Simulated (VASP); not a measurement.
# Zr: electric field gradients with r2SCAN

Crystal: Zr.

```
CELL_PARAMETERS angstrom
3.23200 0.00000 0.00000
-1.61600 2.79899 0.00000
0.00000 0.00000 5.14700
ATOMIC_POSITIONS crystal
Zr 0.33333 0.66667 0.25000
Zr 0.66667 0.33333 0.75000
```

```json
{
 "Program": "VASP 6.6.1",
 "Task": "electric field gradients",
 "Functional": "r2SCAN",
 "Potentials or basis": "VASP PAW PBE potentials, release 64 (Zr_sv)",
 "Cutoff": "440 eV",
 "k mesh": "12 × 12 × 7",
 "Occupations": "fermi-dirac, width 0.05 eV",
 "Spin": "no spin polarisation",
 "Dipole correction": "no",
 "Further INCAR settings": "ALGO = Normal; EDIFF = 1e-08; NBANDS = 19"
}
```

| Property | Result |
| --- | --- |
| Pressure | 0.9 GPa |
| Band gap on the k mesh | zero (bands 12 and 13 overlap by 1.24 eV) |
| Largest electric field gradient by atom | Zr +43.5 V/Å² |

Stress tensor (GPa, compression positive):
```
0.99 0.00 0.00
0.00 0.99 0.00
0.00 0.00 0.82
```

Levels at points of the mesh, in eV from the Fermi level:
| k point | band 9 | band 10 | band 11 | band 12 | band 13 | band 14 | band 15 | band 16 |
| --- | --- | --- | --- | --- | --- | --- | --- | --- |
| (0.00, 0.00, 0.00) | -6.02 | -3.21 | 0.97 | 0.97 | 1.03 | 1.13 | 1.72 | 1.72 |
| (0.50, 0.00, 0.00) | -2.71 | -2.66 | -2.26 | -0.38 | 0.68 | 0.85 | 1.58 | 5.17 |

Electric field gradients, principal values (V/Å²):
```tsv
atom	least	middle	greatest (by size)
1 Zr	-21.746	-21.746	43.492
2 Zr	-21.746	-21.746	43.492
```

Wall time 2.2 min on 1 thread of Intel Xeon 8481C, with other jobs on the host, peak memory 0.19 GiB.

Caveat: without QUAD_EFG the Cq values of the log hold for a quadrupole moment of 1 mb, not for the nuclei; the PAW data sets were made with another functional, which shifts forces and pressure a little.
